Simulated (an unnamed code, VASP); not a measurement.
**One calculation of B2F, two programs**

INCAR

```
SYSTEM = B2F
PREC     = Accurate       ! precision mode
ENCUT    = 520            ! plane-wave cutoff, eV
EDIFF    = 1E-6           ! SCF threshold, eV
ISMEAR   = 0              ! smearing method
SIGMA    = 0.1            ! smearing width, eV
LREAL    = .FALSE.        ! projectors in reciprocal space
LASPH    = .TRUE.         ! aspherical terms in the spheres
NELM     = 150            ! most SCF steps
ALGO     = Normal         ! electronic algorithm
ISIF     = 2              ! what is computed and relaxed
LWAVE    = .FALSE.        ! write WAVECAR
LCHARG   = .FALSE.        ! write CHGCAR
ISPIN    = 2              ! spin polarisation
MAGMOM   = 0 0 1          ! initial moments
LORBIT   = 11             ! projections on sites
GGA      = PE             ! functional
NBANDS   = 18             ! bands
```

The input KPOINTS:

```
Automatic mesh
0
G
  6 6 4
  0 0 0
```

The input POSCAR:

```
B2F
1.0
    2.9547007010      0.0000000000      0.0000000000
   -1.4773503505      2.5588458677      0.0000000000
    0.0000000000      0.0000000000      3.8212338823
B F
2 1
Direct
    0.3333333333      0.6666666667      0.5000000000
    0.6666666667      0.3333333333      0.5000000000
    0.0000000000      0.0000000000      0.0000000000
```

Input for the unnamed code:

```yaml
crystal:
  lattice:
    - [2.954700701, 0.0, 0.0]
    - [-1.4773503505, 2.5588458677, 0.0]
    - [0.0, 0.0, 3.8212338823]
  atoms:
    - { symbol: B, position: [0.3333333333, 0.6666666667, 0.5] }
    - { symbol: B, position: [0.6666666667, 0.3333333333, 0.5] }
    - { symbol: F, position: [0.0, 0.0, 0.0], spin: 1.0 }
basis:
  ecutwfc: 420
kpoints:
  mp_grid: { grid: [6, 6, 4] }
hamiltonian:
  xc: pbe
scf:
  occupations: { method: gaussian, width: 0.1 }
  lower_state_search: "off"
output:
  forces: true
  stress: true
  eigenvalues: true
  populations: true
magnetization:
  spin_polarized: true
```

Alike in both runs: task single point; functional PBE; k mesh 6 × 6 × 4; occupations gaussian, width 0.1 eV; collinear spin.

|  | VASP | unnamed code |
| --- | --- | --- |
| version | VASP 6.6.1 | unnamed code |
| potentials or method | VASP PAW PBE potentials, release 64 (B, F) | scalar-relativistic, plane waves, PAW |
| plane-wave cutoff (eV) | 520 | 420 |
| valence electrons in the cell | 13 | 13 |

The unnamed code gave:

- gap on the k mesh at the Fermi level (eV): none
- pressure (GPa): 0.1
- traceless stress, the component that is largest in VASP (GPa): 0.33
- net moment per atom (μB): 0.00

Question: What did VASP give for the same quantities?

Answer: gap on the k mesh at the Fermi level (eV): none; pressure (GPa): 0.0; traceless stress, the component that is largest in VASP (GPa): 0.36; net moment per atom (μB): 0.00.

A gap of «none» marks a metal or a gap that the smearing closes. The functional is the same, so the differences come from potentials, cutoffs and numerics. The unnamed code's warnings: seeded moment not kept.

The k mesh is coarse, so the values compare programs but aren't converged.

Time and hardware:

|  | unnamed code | VASP |
| --- | --- | --- |
| wall time | 1.6 s | not given |
| run on | 1 thread | 1 core |
| processor | AMD EPYC 7R13 (Zen 3) | Intel Xeon Platinum 8559C (Emerald Rapids) |
| launch command | `dft run input.yaml --threads 1 --pin off --max-ram 2560MiB --backend cpu --events-out ev --progress --plain --runs-dir out` | `mpirun -np 1 vasp_std > vasp.out` |

Each run was timed once on a shared host, so it is rough. A time includes anything else that the run computed. The unnamed code was a development build.
